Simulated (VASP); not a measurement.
Here is a VASP 6.6.1 calculation.

File INCAR:

```
SYSTEM = Al
  PREC = Accurate
  ENCUT = 520
  EDIFF = 1E-6
  ISMEAR = -1
  SIGMA = 0.08
  LREAL = .FALSE.
  LASPH = .TRUE.
  NELM = 100
  ALGO = Normal
  ISIF = 2
  LWAVE = .FALSE.
  LCHARG = .FALSE.
  NBANDS = 8
```

KPOINTS

```
regular mesh
0
G
  19 19 19
  0 0 0
```

File POSCAR:

```
Al
1.0
    0.0000000000      1.9915896829      1.9915896829
    1.9915896829      0.0000000000      1.9915896829
    1.9915896829      1.9915896829      0.0000000000
Al
1
Direct
    0.0000000000      0.0000000000      0.0000000000
```

Potentials or basis: VASP PAW LDA potentials, release 64 (Al).

Launch:

```sh
$ cat potpaw_LDA.64/Al/POTCAR > POTCAR
$ mpirun -np 1 vasp_std > vasp.out
```

(1) Predict the band gap on the k mesh.

(2) Estimate the pressure.

Results:

(1) zero (an odd number of electrons rules out a gap without spin polarisation).

(2) 0.1 GPa.

Timing: the LDA single point behind this needed 11 s on one MPI rank of AMD EPYC 9R45 (Zen 5). The host was shared, so the time is rough.
